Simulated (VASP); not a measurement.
# Lu (Im-3m) in VASP: a series of runs, part 2 of 2

VASP 6.6.1. Earlier steps stand in the parts before.

## (3) Single point, LDA (17.84 Å³/atom)

This run uses another cell than the first one, of 17.84 Å³/atom.

INCAR reads:

```
ALGO     = Normal         # electronic algorithm
EDIFF    = 1E-7           # SCF threshold, eV
ENCUT    = 520            # plane-wave cutoff, eV
GGA      = CA             # functional
ISIF     = 2              # what is computed and relaxed
ISMEAR   = -1             # smearing method
LASPH    = T              # aspherical terms in the spheres
LCHARG   = F              # write CHGCAR
LREAL    = F              # projectors in reciprocal space
LWAVE    = F              # write WAVECAR
NBANDS   = 18             # bands
NELM     = 60             # most SCF steps
PREC     = Accurate       # precision mode
SIGMA    = 0.1            # smearing width, eV
```

KPOINTS reads:

```
k-points
0
Gamma
  14 14 14
```

POSCAR reads:

```
Lu
1.0
   -1.6461482348      1.6461482348      1.6461482348
    1.6461482348     -1.6461482348      1.6461482348
    1.6461482348      1.6461482348     -1.6461482348
Lu
1
Direct
    0.0000000000      0.0000000000      0.0000000000
```

Potentials or basis: VASP PAW PBE potentials, release 64 (Lu).

Started as:

```bash
cat potpaw_PBE.64/Lu/POTCAR > POTCAR
mpirun -np 1 vasp_std > vasp.out
```

OUTCAR:

```text
EDIFF = 1E-7
   ENCUT = 520
   GGA = CA
   ISIF = 2
   ISMEAR = -1
   LASPH = T
   LREAL = F
   NELM = 60
   PREC = Accurate

 ion  position               nearest neighbor table
   1  0.000  0.000  0.000-

  LATTYP: Found a body centered cubic cell.
 ALAT       =     3.2922964696

  Lattice vectors:

 A1 = (  -1.6461482348,   1.6461482348,   1.6461482348)
 A2 = (   1.6461482348,  -1.6461482348,   1.6461482348)
 A3 = (   1.6461482348,   1.6461482348,  -1.6461482348)

Analysis of symmetry for initial positions (statically):
=====================================================================
 Subroutine PRICEL returns:
 Original cell was already a primitive cell.

 Routine SETGRP: Setting up the symmetry group for a
 body centered cubic supercell.

 Subroutine GETGRP returns: Found 48 space group operations
 (whereof 48 operations were pure point group operations)
 out of a pool of 48 trial point group operations.

The static configuration has the point symmetry O_h .

Analysis of symmetry for dynamics (positions and initial velocities):
=====================================================================
 Subroutine PRICEL returns:
 Original cell was already a primitive cell.

 Routine SETGRP: Setting up the symmetry group for a
 body centered cubic supercell.

 Subroutine GETGRP returns: Found 48 space group operations
 (whereof 48 operations were pure point group operations)
 out of a pool of 48 trial point group operations.

The dynamic configuration has the point symmetry O_h .

 Subroutine INISYM returns: Found 48 space group operations
 (whereof 48 operations are pure point group operations),
 and found     1 'primitive' translations

[... 98 lines left out ...]
   ISIF   =      2    stress and relaxation
   ISYM   =      2    0-nonsym 1-usesym 2-fastsym
   POTIM  = 0.5000    time-step for ionic-motion
   TEBEG  =    0.0;   TEEND  =   0.0 temperature during run
   PSTRESS=    0.0 pullay stress
   NELECT =      25.0000    total number of electrons
   NUPDOWN=      -1.0000    fix difference up-down
   EMIN   =  10.00;   EMAX   =-10.00  energy-range for DOS
   EFERMI =   0.00;   METHOD = LEGACY
   ISMEAR =    -1;   SIGMA  =   0.10  broadening in eV -4-tet -1-fermi 0-gaus
   EFERMI_NEDOS =   21; number of points for ismear=-14 and -15
   IALGO  =     38    algorithm
   IMIX   =      4    mixing-type and parameters
     AMIX     =   0.40;   BMIX     =  1.00
     AMIX_MAG =   1.60;   BMIX_MAG =  1.00
  volume/ion in A,a.u.               =      17.84       120.41
  Fermi-wavevector in a.u.,A,eV,Ry     =   1.831889  3.461769 45.658682  3.355818
  Thomas-Fermi vector in A             =   2.886048
   LORBIT       =      0    0 simple, 1 ext, 2 COOP (PROOUT), +10 PAW based schemes
   GGA     = CA    functional components
   LHFCALC =     F    Hartree Fock is set to
   AEXX    =    0.0000 exact exchange contribution
   IVDW    =     0    specifies the selected vdW correction
   LEPSILON=     F    determine dielectric tensor
   LRPA    =     F    only Hartree local field effects (RPA)
 non-spin polarized calculation
  energy-cutoff  :      520.00
  volume of cell :       17.84
 maximum number of plane-waves:       490
 NGX is ok and might be reduce to    24

 number of electron      24.9999998 magnetization

 Free energy of the ion-electron system (eV)
  ---------------------------------------------------
  ext. energy  EPLUGINS =         0.00000000
  ---------------------------------------------------
  free energy    TOTEN  =        -4.31849470 eV

  energy without entropy =       -4.26356776  energy(sigma->0) =       -4.29103123

 E-fermi :   4.1126     XC(G=0): -13.7108

 val. band max:        4.0933804847   @ k =   0.2857   0.2143   0.2143
 cond. band min:       4.1152514490   @ k =  -0.2857   0.3571   0.1429
 fundamental gap:      0.0218709642
 Fermi energy:         4.1125637197

 k-point     1 :       0.0000    0.0000    0.0000
  band No.  band energies     occupation
      1     -51.2771      2.00000
      2     -21.0908      2.00000
      3     -21.0908      2.00000
      4     -21.0908      2.00000
      5      -2.8460      2.00000
      6      -0.6604      2.00000
[... 481 lines left out ...]
      5      -0.5885      2.00000
      6      -0.5605      2.00000
[... 10 lines left out ...]
     17      15.5738      0.00000
     18      18.5938      0.00000

 [... further k-points ...]
[... 5 lines left out ...]
  --------------------------------------------------------------------------------------
  -------------------------------------------------------------------------------------
  Total        4.1479587      4.1479587      4.1479587     -0.0000000      0.0000000     -0.0000000
  in kB      372.4587591    372.4587591    372.4587591     -0.0000000      0.0000000     -0.0000000
  external PRESSURE =     372.4587591 kB  Pullay stress =       0.0000000 kB

 VOLUME and BASIS-vectors are now :
 -----------------------------------------------------------------------------
  energy-cutoff  :      520.00
  volume of cell :       17.84
      direct lattice vectors                 reciprocal lattice vectors
    -1.646148235  1.646148235  1.646148235     0.000000000  0.303739353  0.303739353
     1.646148235 -1.646148235  1.646148235     0.303739353  0.000000000  0.303739353
     1.646148235  1.646148235 -1.646148235     0.303739353  0.303739353  0.000000000

 POSITION                                       TOTAL-FORCE (eV/Angst)
 -----------------------------------------------------------------------------------
      0.00000      0.00000      0.00000        -0.000000     -0.000000      0.000000
 -----------------------------------------------------------------------------------
    total drift:                               -0.000000      0.000000      0.000000

  FREE ENERGIE OF THE ION-ELECTRON SYSTEM (eV)
  ---------------------------------------------------
  free  energy   TOTEN  =        -4.3184946986 eV

  energy  without entropy=       -4.2635677641  energy(sigma->0) =       -4.29103123
```

OSZICAR:

```text
N       E                     dE             d eps       ncg     rms          rms(c)
DAV:   1     0.726433397127E+02    0.72643E+02   -0.98811E+03  4614   0.460E+03
DAV:   2     0.678239984761E+00   -0.71965E+02   -0.69812E+02  3834   0.359E+02
DAV:   3    -0.449695346098E+01   -0.51752E+01   -0.51178E+01  4032   0.736E+01
DAV:   4    -0.467241671220E+01   -0.17546E+00   -0.17480E+00  4836   0.115E+01
DAV:   5    -0.467818368834E+01   -0.57670E-02   -0.57641E-02  4516   0.173E+00    0.437E+00
DAV:   6    -0.433587577891E+01    0.34231E+00   -0.19692E+00  6048   0.460E+01    0.163E+00
DAV:   7    -0.431567114711E+01    0.20205E-01   -0.86689E-02  5238   0.585E+00    0.648E-01
DAV:   8    -0.431672718821E+01   -0.10560E-02   -0.15716E-02  6286   0.119E+00    0.240E-01
DAV:   9    -0.431915344567E+01   -0.24263E-02   -0.92379E-03  6172   0.134E+00    0.144E-01
DAV:  10    -0.431849849744E+01    0.65495E-03   -0.27758E-03  6176   0.110E+00    0.178E-02
DAV:  11    -0.431849551710E+01    0.29803E-05   -0.50490E-05  4888   0.900E-02    0.689E-03
DAV:  12    -0.431849465428E+01    0.86282E-06   -0.52433E-06  6078   0.358E-02    0.832E-04
DAV:  13    -0.431849469863E+01   -0.44349E-07   -0.31468E-07  4036   0.479E-03
   1 F= -.43184947E+01 E0= -.42910312E+01  d E =-.549269E-01
```

stdout:

```text
POSCAR found type information on POSCAR Lu
 POSCAR found :  1 types and       1 ions
 scaLAPACK will be used
 -----------------------------------------------------------------------------
|                                                                             |
|                                                                             |
|     You enforced a specific xc type in the INCAR file but a different       |
|     I HOPE YOU KNOW WHAT YOU ARE DOING!                                     |
|                                                                             |
 -----------------------------------------------------------------------------

 LDA part: xc-table for (Slater(with rela. corr.)+CA(PZ))
 , standard interpolation
 POSCAR, INCAR and KPOINTS ok, starting setup
 FFT: planning ... GRIDC
 FFT: planning ... GRID_SOFT
 FFT: planning ... GRID
 WAVECAR not read
 entering main loop
```

It took 58 s on 1 thread of AMD EPYC 7R43 (Zen 3), shared host; peak memory 0.13 GiB.

What came out:

- Free energy: -4.3185 eV
- Pressure: 37.2 GPa
- Band gap on the k mesh: zero (an odd number of electrons rules out a gap without spin polarisation)

Caveat: the cell stands under pressure; the PAW data sets were made with another functional, which shifts forces and pressure a little; spin-orbit coupling is left out, which moves the levels of the heavy elements.

## (4) Single point, LDA (20.47 Å³/atom)

This run uses another cell than the first one, of 20.47 Å³/atom.

INCAR reads:

```
SYSTEM = Lu
  PREC = Accurate
  ENCUT = 520
  EDIFF = 1E-6
  ISMEAR = -1
  SIGMA = 0.1
  LREAL = .False.
  LASPH = .True.
  NELM = 60
  ALGO = Normal
  ISIF = 2
  LWAVE = .False.
  LCHARG = .False.
  GGA = CA
  NBANDS = 18
```

KPOINTS reads:

```
regular mesh
0
Gamma
  14 14 14
  0 0 0
```

POSCAR reads:

```
Lu
1.0
   -1.7231807615      1.7231807615      1.7231807615
    1.7231807615     -1.7231807615      1.7231807615
    1.7231807615      1.7231807615     -1.7231807615
Lu
1
Direct
    0.0000000000      0.0000000000      0.0000000000
```

Started as:

```bash
cat potpaw_PBE.64/Lu/POTCAR > POTCAR
mpirun -np 1 vasp_std > vasp.out
```

Run time: 52 s. Hardware: 1 thread of AMD EPYC 7R43 (Zen 3), shared host; peak memory 0.13 GiB.

The run converged. Its results:

```yaml
Free_energy: -4.7697 eV
Pressure: 19.2 GPa
Band_gap_on_the_k_mesh: zero (an odd number of electrons rules out a gap without spin polarisation)
```

Levels at points of the mesh, in eV from the Fermi level:
| k point | band 9 | band 10 | band 11 | band 12 | band 13 | band 14 | band 15 | band 16 | band 17 | band 18 |
| --- | --- | --- | --- | --- | --- | --- | --- | --- | --- | --- |
| (0.00, 0.00, 0.00) | -4.58 | -4.58 | -4.58 | -4.52 | 2.39 | 2.39 | 2.39 | 5.58 | 5.58 | 13.83 |
| (0.50, 0.00, 0.00) | -4.60 | -4.59 | -4.56 | -3.31 | -0.13 | 2.32 | 5.57 | 6.84 | 10.12 | 11.15 |
| (0.50, 0.50, 0.50) | -4.57 | -4.57 | -4.57 | -2.76 | -2.76 | 8.84 | 8.84 | 8.84 | 8.97 | 8.97 |

Caveat: the cell stands under pressure; the PAW data sets were made with another functional, which shifts forces and pressure a little; spin-orbit coupling is left out, which moves the levels of the heavy elements.

## (5) Single point, LDA (20.47 Å³/atom)

This run uses another cell than the first one, of 20.47 Å³/atom.

INCAR reads:

```
PREC     = Accurate       # precision mode
ENCUT    = 520            # plane-wave cutoff, eV
EDIFF    = 1E-6           # SCF threshold, eV
ISMEAR   = -1             # smearing method
SIGMA    = 0.1            # smearing width, eV
LREAL    = F              # projectors in reciprocal space
LASPH    = T              # aspherical terms in the spheres
NELM     = 100            # most SCF steps
ALGO     = Normal         # electronic algorithm
ISIF     = 2              # what is computed and relaxed
LWAVE    = F              # write WAVECAR
LCHARG   = T              # write CHGCAR
GGA      = CA             # functional
LELF     = T              # ELF
LVHAR    = T            
NBANDS   = 18             # bands
```

KPOINTS reads:

```
regular mesh
0
Gamma
  14 14 14
```

POSCAR is that of step 4.

Potentials or basis: VASP PAW PBE potentials, release 64 (Lu).

Started as:

```bash
cat potpaw_PBE.64/Lu/POTCAR > POTCAR
mpirun -np 1 vasp_std > vasp.out
```

OUTCAR:

```text
PREC = Accurate
   ENCUT = 520
   EDIFF = 1E-6
   ISMEAR = -1
   LREAL = F
   LASPH = T
   NELM = 100
   ISIF = 2
   GGA = CA

 ion  position               nearest neighbor table
   1  0.000  0.000  0.000-

  LATTYP: Found a body centered cubic cell.
 ALAT       =     3.4463615230

  Lattice vectors:

 A1 = (  -1.7231807615,   1.7231807615,   1.7231807615)
 A2 = (   1.7231807615,  -1.7231807615,   1.7231807615)
 A3 = (   1.7231807615,   1.7231807615,  -1.7231807615)

Analysis of symmetry for initial positions (statically):
=====================================================================
 Subroutine PRICEL returns:
 Original cell was already a primitive cell.

 Routine SETGRP: Setting up the symmetry group for a
 body centered cubic supercell.

 Subroutine GETGRP returns: Found 48 space group operations
 (whereof 48 operations were pure point group operations)
 out of a pool of 48 trial point group operations.

The static configuration has the point symmetry O_h .

Analysis of symmetry for dynamics (positions and initial velocities):
[... 144 lines left out ...]
 NGX is ok and might be reduce to    24

 number of electron      24.9999993 magnetization

 Free energy of the ion-electron system (eV)
  ---------------------------------------------------
  ext. energy  EPLUGINS =         0.00000000
  ---------------------------------------------------
  free energy    TOTEN  =        -4.76967162 eV

  energy without entropy =       -4.71276688  energy(sigma->0) =       -4.74121925

 E-fermi :   3.5243     XC(G=0): -12.8790

 val. band max:        3.4937877408   @ k =   0.4286   0.0000   0.0000
 cond. band min:       3.5381413746   @ k =   0.3571   0.1429  -0.0000
 fundamental gap:      0.0443536338
 Fermi energy:         3.5243275850

 k-point     1 :       0.0000    0.0000    0.0000
  band No.  band energies     occupation
      1     -51.9593      2.00000
      2     -22.1266      2.00000
      3     -22.1266      2.00000
      4     -22.1266      2.00000
      5      -3.3317      2.00000
      6      -1.2840      2.00000
[... 481 lines left out ...]
      5      -1.2366      2.00000
      6      -1.2089      2.00000
[... 10 lines left out ...]
     17      13.1395      0.00000
     18      16.0868      0.00000

 [... further k-points ...]
[... 5 lines left out ...]
  --------------------------------------------------------------------------------------
  -------------------------------------------------------------------------------------
  Total        2.4477188      2.4477188      2.4477188     -0.0000000     -0.0000000     -0.0000000
  in kB      191.6106319    191.6106319    191.6106319     -0.0000000     -0.0000000     -0.0000000
  external PRESSURE =     191.6106319 kB  Pullay stress =       0.0000000 kB

 VOLUME and BASIS-vectors are now :
 -----------------------------------------------------------------------------
  energy-cutoff  :      520.00
  volume of cell :       20.47
      direct lattice vectors                 reciprocal lattice vectors
    -1.723180762  1.723180762  1.723180762     0.000000000  0.290161085  0.290161085
     1.723180762 -1.723180762  1.723180762     0.290161085  0.000000000  0.290161085
     1.723180762  1.723180762 -1.723180762     0.290161085  0.290161085  0.000000000

 POSITION                                       TOTAL-FORCE (eV/Angst)
 -----------------------------------------------------------------------------------
      0.00000      0.00000      0.00000         0.000000      0.000000     -0.000000
 -----------------------------------------------------------------------------------
    total drift:                               -0.000000      0.000000      0.000000

  FREE ENERGIE OF THE ION-ELECTRON SYSTEM (eV)
  ---------------------------------------------------
  free  energy   TOTEN  =        -4.7696716194 eV

  energy  without entropy=       -4.7127668839  energy(sigma->0) =       -4.74121925
```

OSZICAR:

```text
N       E                     dE             d eps       ncg     rms          rms(c)
DAV:   1     0.741446555777E+02    0.74145E+02   -0.10108E+04  4658   0.466E+03
DAV:   2     0.297072382864E+00   -0.73848E+02   -0.71951E+02  3904   0.354E+02
DAV:   3    -0.486000215706E+01   -0.51571E+01   -0.51036E+01  4074   0.724E+01
DAV:   4    -0.502818990613E+01   -0.16819E+00   -0.16749E+00  5052   0.111E+01
DAV:   5    -0.503263162654E+01   -0.44417E-02   -0.44385E-02  4442   0.160E+00    0.399E+00
DAV:   6    -0.478619495324E+01    0.24644E+00   -0.11686E+00  6034   0.304E+01    0.133E+00
DAV:   7    -0.477107066539E+01    0.15124E-01   -0.48308E-02  5106   0.339E+00    0.490E-01
DAV:   8    -0.476909378604E+01    0.19769E-02   -0.98426E-03  5992   0.769E-01    0.133E-01
DAV:   9    -0.476976454262E+01   -0.67076E-03   -0.26373E-03  5776   0.445E-01    0.571E-02
DAV:  10    -0.476967385573E+01    0.90687E-04   -0.42215E-04  6188   0.342E-01    0.114E-02
DAV:  11    -0.476967161151E+01    0.22442E-05   -0.20657E-05  5246   0.689E-02    0.273E-03
DAV:  12    -0.476967161944E+01   -0.79272E-08   -0.10977E-06  3412   0.152E-02
   1 F= -.47696716E+01 E0= -.47412193E+01  d E =-.569047E-01
```

stdout:

```text
POSCAR found type information on POSCAR Lu
 POSCAR found :  1 types and       1 ions
 scaLAPACK will be used
 -----------------------------------------------------------------------------
|                                                                             |
|                                                                             |
|     You enforced a specific xc type in the INCAR file but a different       |
|     I HOPE YOU KNOW WHAT YOU ARE DOING!                                     |
|                                                                             |
 -----------------------------------------------------------------------------

 LDA part: xc-table for (Slater(with rela. corr.)+CA(PZ))
 , standard interpolation
 POSCAR, INCAR and KPOINTS ok, starting setup
 FFT: planning ... GRIDC
 FFT: planning ... GRID_SOFT
 FFT: planning ... GRID
 WAVECAR not read
 entering main loop
```

It took 48 s on 1 thread of AMD EPYC 7R43 (Zen 3), shared host; peak memory 0.13 GiB.

What came out:

| Property | Result |
| --- | --- |
| Free energy | -4.7697 eV |
| Pressure | 19.2 GPa |
| Band gap on the k mesh | zero (an odd number of electrons rules out a gap without spin polarisation) |

Caveat: the cell stands under pressure; the PAW data sets were made with another functional, which shifts forces and pressure a little; spin-orbit coupling is left out, which moves the levels of the heavy elements.

## (6) Overview

| cell | gap on the mesh (eV) | pressure (GPa) |
| --- | --- | --- |
| a = 2.704 Å, angles 109.5°, 1 atom | none | 69.4 |
| a = 2.851 Å, angles 109.5°, 1 atom | none | 37.2 |
| a = 2.985 Å, angles 109.5°, 1 atom | none | 19.2 |

Alike in all rows: task single point; level LDA; potentials or basis VASP PAW PBE potentials, release 64 (Lu); no spin polarisation; k mesh 14 × 14 × 14; cutoff (eV) 520; smearing fermi-dirac 0.1 eV.

Caveats: the cell stands under pressure; the PAW data sets were made with another functional, which shifts forces and pressure a little; spin-orbit coupling is left out, which moves the levels of the heavy elements.

Absolute energies hang on the potentials; compare differences alone.

The gap in the log of VASP goes by the Fermi energy; the results here count the filled bands.